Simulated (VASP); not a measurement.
# Si16H8Cl in VASP: further runs

Runs on Si16H8Cl. Level: PBE+D3(BJ). Tasks: single point.

All numbers are computed with VASP 6.6.1; they aren't measurements. Logs are shortened: lines on timing, memory, paths and dates and some standing lists are left out, and cuts for length are marked.

## 1. The cell of the first run

The cell holds a slab with vacuum, 25 atoms: a = 7.679 Å, b = 7.679 Å, c = 17.869 Å, α = 90.00°, β = 90.00°, γ = 60.00°.

## 2. Single point, PBE+D3(BJ), collinear spin

INCAR reads:

```
PREC = Accurate
ENCUT = 520
EDIFF = 1E-6
ISMEAR = -1
SIGMA = 0.02
LREAL = Auto
LASPH = True
NELM = 150
ALGO = Normal
ISIF = 2
LWAVE = False
LCHARG = False
ISPIN = 2
MAGMOM = 0 0 0 0 0 0 0 0 0 0 0 0 0 0 0 0 0 0 0 0 0.19 0 0 0 0
LORBIT = 11
GGA = PE
IVDW = 12
NBANDS = 62
```

KPOINTS reads:

```
regular mesh
0
Gamma
  2 2 1
```

POSCAR reads:

```
Si16H8Cl
1.0
    7.6791800000      0.0000000000      0.0000000000
    3.8395900000      6.6503650000      0.0000000000
    0.0000000000      0.0000000000     17.8687650000
H Si Cl
8 16 1
Direct
    0.1666666792      0.1666666416      0.0559635767
    0.6666666792      0.1666666416      0.0559635767
    0.1666666416      0.6666667168      0.0559635767
    0.6666666416      0.6666667168      0.0559635767
    0.4993237364      0.0015418703      0.4408631486
   -0.0005900728      0.4988715657      0.4405431489
    0.5069423882      0.4989228411      0.4389536154
    0.3640542599      0.5019431264      0.5127726510
    0.1666666792      0.1666666416      0.1399089417
    0.6666666792      0.1666666416      0.1399089417
    0.1666666416      0.6666667168      0.1399089417
    0.6666666416      0.6666667168      0.1399089417
   -0.1665630759      0.3334308718      0.1818997564
    0.3333852536      0.3333964376      0.1823777413
   -0.1667900139      0.8332635878      0.1823160694
    0.3335910070      0.8332617834      0.1822489691
   -0.1641839864      0.3328098533      0.3130793874
    0.3333715950      0.3336003362      0.3135802614
   -0.1670213951      0.8327257226      0.3137914680
    0.3345868230      0.8341782744      0.3137054519
    0.0005469618     -0.0007673263      0.3520203551
    0.5003278589      0.0011796345      0.3568164336
    0.0006949473      0.5000167660      0.3566053949
    0.5021483448      0.4995912254      0.3544379256
    0.2573939775      0.5046802694      0.5698629984
```

Potentials or basis: VASP PAW PBE potentials, release 64 (H, Si, Cl).

Run with:

```bash
> cat potpaw_PBE.64/H/POTCAR potpaw_PBE.64/Si/POTCAR potpaw_PBE.64/Cl/POTCAR > POTCAR
> mpirun -np 1 vasp_std > vasp.out
```

OUTCAR:

```text
PREC = Accurate
   ENCUT = 520
   EDIFF = 1E-6
   ISMEAR = -1
   LREAL = Auto
   LASPH = True
   NELM = 150
   ISIF = 2
   ISPIN = 2
   LORBIT = 11
   GGA = PE
   IVDW = 12
 IVDW          = 12

 ion  position               nearest neighbor table
   1  0.167  0.167  0.056-   9 1.50
   2  0.667  0.167  0.056-  10 1.50
   3  0.167  0.667  0.056-  11 1.50
   4  0.667  0.667  0.056-  12 1.50
   5  0.499  0.002  0.441-  22 1.50
   6  0.999  0.499  0.441-  23 1.50
   7  0.507  0.499  0.439-  24 1.51
   8  0.364  0.502  0.513-  25 1.30
   9  0.167  0.167  0.140-   1 1.50  13 2.34  16 2.34  14 2.34
  10  0.667  0.167  0.140-   2 1.50  13 2.34  14 2.34  15 2.34
  11  0.167  0.667  0.140-   3 1.50  14 2.34  15 2.34  16 2.34
  12  0.667  0.667  0.140-   4 1.50  13 2.34  16 2.34  15 2.34
  13  0.833  0.333  0.182-   9 2.34  12 2.34  10 2.34  17 2.34
  14  0.333  0.333  0.182-  11 2.34  10 2.34   9 2.34  18 2.34
  15  0.833  0.833  0.182-  12 2.34  10 2.34  11 2.34  19 2.35
  16  0.334  0.833  0.182-  12 2.34   9 2.34  11 2.34  20 2.35
  17  0.836  0.333  0.313-  21 2.33  24 2.34  23 2.34  13 2.34
  18  0.333  0.334  0.314-  22 2.34  23 2.34  24 2.34  14 2.34
  19  0.833  0.833  0.314-  21 2.32  23 2.34  22 2.34  15 2.35
  20  0.335  0.834  0.314-  21 2.32  24 2.34  22 2.34  16 2.35
  21  0.001  0.999  0.352-  19 2.32  20 2.32  17 2.33
  22  0.500  0.001  0.357-   5 1.50  18 2.34  19 2.34  20 2.34
  23  0.001  0.500  0.357-   6 1.50  19 2.34  17 2.34  18 2.34
  24  0.502  0.500  0.354-   7 1.51  17 2.34  20 2.34  18 2.34
  25  0.257  0.505  0.570-   8 1.30

  LATTYP: Found a hexagonal cell.
 ALAT       =     7.6791800344
 C/A-ratio  =     2.3269105451

  Lattice vectors:

 A1 = (  -3.8395900000,  -6.6503650000,   0.0000000000)
 A2 = (   7.6791800000,   0.0000000000,   0.0000000000)
 A3 = (   0.0000000000,   0.0000000000,  17.8687650000)

Analysis of symmetry for initial positions (statically):
=====================================================================
 Subroutine PRICEL returns:
 Original cell was already a primitive cell.

 Routine SETGRP: Setting up the symmetry group for a
 hexagonal supercell.

 Subroutine GETGRP returns: Found  1 space group operations
 (whereof  1 operations were pure point group operations)
 out of a pool of 24 trial point group operations.

The static configuration has the point symmetry C_1 .

Analysis of symmetry for dynamics (positions and initial velocities):
=====================================================================
 Subroutine PRICEL returns:
 Original cell was already a primitive cell.

 Routine SETGRP: Setting up the symmetry group for a
 hexagonal supercell.

 Subroutine GETGRP returns: Found  1 space group operations
 (whereof  1 operations were pure point group operations)
 out of a pool of 24 trial point group operations.

The dynamic configuration has the point symmetry C_1 .

Analysis of structural, dynamic, and magnetic symmetry:
=====================================================================
 Subroutine PRICEL returns:
 Original cell was already a primitive cell.

 Routine SETGRP: Setting up the symmetry group for a
 hexagonal supercell.

 Subroutine GETGRP returns: Found  1 space group operations
 (whereof  1 operations were pure point group operations)
 out of a pool of 24 trial point group operations.

The overall configuration has the point symmetry C_1 .

 Subroutine INISYM returns: Found  1 space group operations
 (whereof  1 operations are pure point group operations),
 and found     1 'primitive' translations

----------------------------------------------------------------------------------------

                                     Primitive cell

  volume of cell :     912.5462

  direct lattice vectors                    reciprocal lattice vectors
     7.679180000  0.000000000  0.000000000     0.130222237 -0.075183843  0.000000000
     3.839590000  6.650365000  0.000000000     0.000000000  0.150367687  0.000000000
[... 93 lines left out ...]
   number of dos      NEDOS =    301   number of ions     NIONS =     25
   total plane-waves  NPLWV = 504000
   dimension x,y,z NGX =    60 NGY =   60 NGZ =  140
   dimension x,y,z NGXF=   120 NGYF=  120 NGZF=  280
   ions per type =               8  16   1
   NGX,Y,Z   is equivalent  to a cutoff of  12.99, 12.99, 13.03 a.u.
   NGXF,Y,Z  is equivalent  to a cutoff of  25.98, 25.98, 26.05 a.u.
 SYSTEM =  unknown system
   PREC   = accura    normal or accurate (medium, high low for compatibility)
   ISTART =      0    job   : 0-new  1-cont  2-samecut
   ICHARG =      2    charge: 1-file 2-atom 10-const
   ISPIN  =      2    spin polarized calculation?
   LNONCOLLINEAR =      F non collinear calculations
   LSORBIT =      F    spin-orbit coupling
   LASPH  =      T    aspherical Exc in radial PAW
   ENCUT  =  520.0 eV  38.22 Ry    6.18 a.u.  14.28 14.28 33.22*2*pi/ulx,y,z
   NELM   =    150;   NELMIN=  2; NELMDL= -5     # of ELM steps
   EDIFF  = 0.1E-05   stopping-criterion for ELM
   LREAL  =      T    real-space projection
   EDIFFG = 0.1E-04   stopping-criterion for IOM
   NSW    =      0    number of steps for IOM
   IBRION =     -1    ionic relax: 0-MD 1-quasi-New 2-CG
   NFREE  =      0    steps in history (QN), initial steepest desc. (CG)
   ISIF   =      2    stress and relaxation
   ISYM   =      2    0-nonsym 1-usesym 2-fastsym
   POTIM  = 0.5000    time-step for ionic-motion
   TEBEG  =    0.0;   TEEND  =   0.0 temperature during run
   PSTRESS=    0.0 pullay stress
   NELECT =      79.0000    total number of electrons
   NUPDOWN=      -1.0000    fix difference up-down
   EMIN   =  10.00;   EMAX   =-10.00  energy-range for DOS
   EFERMI =   0.00;   METHOD = LEGACY
   ISMEAR =    -1;   SIGMA  =   0.02  broadening in eV -4-tet -1-fermi 0-gaus
   EFERMI_NEDOS =   21; number of points for ismear=-14 and -15
   IALGO  =     38    algorithm
   IMIX   =      4    mixing-type and parameters
     AMIX     =   0.40;   BMIX     =  1.00
     AMIX_MAG =   1.60;   BMIX_MAG =  1.00
  volume/ion in A,a.u.               =      36.50       246.33
  Fermi-wavevector in a.u.,A,eV,Ry     =   0.724212  1.368562  7.136020  0.524483
  Thomas-Fermi vector in A             =   1.814624
   LORBIT       =     11    0 simple, 1 ext, 2 COOP (PROOUT), +10 PAW based schemes
   GGA     = PE    functional components
   LHFCALC =     F    Hartree Fock is set to
   AEXX    =    0.0000 exact exchange contribution
   IVDW    =    12    specifies the selected vdW correction
   LEPSILON=     F    determine dielectric tensor
   LRPA    =     F    only Hartree local field effects (RPA)
 spin polarized calculation
  energy-cutoff  :      520.00
  volume of cell :      912.55
 maximum number of plane-waves:     24625
 NGX is ok and might be reduce to    60

 number of electron      79.0000004 magnetization       1.0000730

 Free energy of the ion-electron system (eV)
  ---------------------------------------------------
  ext. energy  EPLUGINS =         0.00000000
  ---------------------------------------------------
  free energy    TOTEN  =      -113.97762752 eV

  energy without entropy =     -113.97762751  energy(sigma->0) =     -113.97762751

 E-fermi :  -0.6828     XC(G=0):  -4.7267

 val. band max:       -1.0499208628   @ k =   0.0000   0.0000   0.0000
 cond. band min:      -0.3368965627   @ k =   0.0000   0.0000   0.0000
 fundamental gap:      0.7130243002
 Fermi energy:        -0.6828309237

 spin component 1

 k-point     1 :       0.0000    0.0000    0.0000
  band No.  band energies     occupation
      1     -16.8628      1.00000
      2     -12.3607      1.00000
      3     -11.2273      1.00000
      4     -10.1821      1.00000
      5     -10.1692      1.00000
      6     -10.1481      1.00000
[... 205 lines left out ...]
     50       2.8688      0.00000
     51       2.8906      0.00000
 Fermi energy:        -0.6828309237

 spin component 2

 k-point     1 :       0.0000    0.0000    0.0000
  band No.  band energies     occupation
      1     -16.8615      1.00000
      2     -12.3180      1.00000
      3     -11.1958      1.00000
      4     -10.1497      1.00000
      5     -10.1361      1.00000
      6     -10.0923      1.00000
[... 205 lines left out ...]
     50       2.8956      0.00000
     51       2.9724      0.00000
 [bands above 51 left out]

------------------------ aborting loop because EDIFF is reached ----------------------------------------

 Edisp (eV)   -4.02929

 E8    (eV) :    -1.6736

  FORCE on cell =-STRESS in cart. coord.  units (eV):
  Direction    XX          YY          ZZ          XY          YZ          ZX
  --------------------------------------------------------------------------------------
  -------------------------------------------------------------------------------------
  Total       2.64415     2.58084    -0.21456    -0.04045    -0.00523    -0.00704
  in kB       4.64238     4.53123    -0.37671    -0.07101    -0.00918    -0.01237
  external pressure =        2.93 kB  Pullay stress =        0.00 kB

 VOLUME and BASIS-vectors are now :
 -----------------------------------------------------------------------------
  energy-cutoff  :      520.00
  volume of cell :      912.55
      direct lattice vectors                 reciprocal lattice vectors
     7.679180000  0.000000000  0.000000000     0.130222237 -0.075183843  0.000000000
     3.839590000  6.650365000  0.000000000     0.000000000  0.150367687  0.000000000
     0.000000000  0.000000000 17.868765000     0.000000000  0.000000000  0.055963577

 POSITION                                       TOTAL-FORCE (eV/Angst)
 -----------------------------------------------------------------------------------
      1.91979      1.10839      1.00000         0.008071     -0.004304     -0.033418
      5.75938      1.10839      1.00000        -0.001586     -0.002424     -0.033431
      3.83959      4.43358      1.00000         0.003355      0.003989     -0.031259
      7.67918      4.43358      1.00000        -0.000248      0.002648     -0.066622
      3.84032      0.01025      7.87768         0.003160     -0.001769     -0.010270
      9.59011      3.31768      7.87196         0.000760      0.002627     -0.015501
[... 17 lines left out ...]
      5.77431      3.32246      6.33337        -0.025374      0.002186     -0.011278
      3.91434      3.35631     10.18275         0.088907     -0.002474     -0.109946
 -----------------------------------------------------------------------------------
    total drift:                               -0.009609      0.002582     -0.012493

  FREE ENERGIE OF THE ION-ELECTRON SYSTEM (eV)
  ---------------------------------------------------
  free  energy   TOTEN  =      -118.0069184394 eV

  energy  without entropy=     -118.0069184335  energy(sigma->0) =     -118.00691844

 total charge

# of ion       s       p       d       tot
------------------------------------------
    1        0.558   0.014   0.000   0.572
    2        0.558   0.014   0.000   0.572
    3        0.558   0.014   0.000   0.572
    4        0.558   0.014   0.000   0.572
    5        0.556   0.014   0.000   0.570
    6        0.555   0.014   0.000   0.569
[... 17 lines left out ...]
   24        0.738   0.972   0.000   1.710
   25        1.599   3.551   0.000   5.150
--------------------------------------------------
tot         17.885  19.190   0.000  37.075

 magnetization (x)

# of ion       s       p       d       tot
------------------------------------------
    1        0.001  -0.000   0.000   0.001
    2        0.001  -0.000   0.000   0.001
    3        0.001  -0.000   0.000   0.001
    4        0.007   0.000   0.000   0.007
    5       -0.000   0.000   0.000  -0.000
    6       -0.000   0.000   0.000  -0.000
[... 17 lines left out ...]
   24        0.001   0.001   0.000   0.002
   25        0.000   0.001   0.000   0.001
--------------------------------------------------
tot          0.063   0.274   0.000   0.337
```

Wall time 33 min (1 thread of Intel Xeon 8259CL, shared host); peak memory 1.4 GiB.

Results:

| Quantity | Value |
| --- | --- |
| Free energy | -118.0069 eV |
| Largest force | 0.141 eV/Å |
| Band gap on the k mesh | 0.71 eV |
| Net moment | 1.00 μB per cell |
| Site moments | H +0.00, +0.01, -0.00 (each value once); Si -0.00, +0.03, +0.02, +0.00, +0.24 (each value once); Cl +0.00 μB |
| Valence electrons inside the program's atomic spheres | H 0.57, 0.58 (each value once); Si 1.72, 1.71, 1.67 (each value once); Cl 5.15 |
| Dispersion energy per atom | -0.161 eV |

Forces in eV/Å, atoms in the order of the input:
```
H    0.008 -0.004 -0.033
H   -0.002 -0.002 -0.033
H    0.003  0.004 -0.031
H    0.000  0.003 -0.067
H    0.003 -0.002 -0.010
H    0.001  0.003 -0.016
H    0.006  0.003  0.002
H   -0.089  0.001  0.108
Si   0.017 -0.008  0.065
Si   0.000 -0.013  0.076
Si  -0.005  0.008  0.096
Si   0.011  0.011 -0.045
Si  -0.010  0.005 -0.003
Si   0.002  0.001 -0.007
Si  -0.003 -0.001  0.004
Si   0.004 -0.003 -0.003
Si   0.004 -0.004  0.008
Si  -0.002 -0.002  0.015
Si   0.005  0.000 -0.011
Si  -0.005  0.002  0.003
Si   0.003  0.006 -0.013
Si  -0.004 -0.004  0.007
Si  -0.013 -0.004  0.009
Si  -0.025  0.002 -0.011
Cl   0.089 -0.002 -0.110
```

Caveat: the k points lie up to 0.47 Å⁻¹ apart; there is no dipole correction, which matters where the two faces differ.

(Part 1 of 2 ends here.)
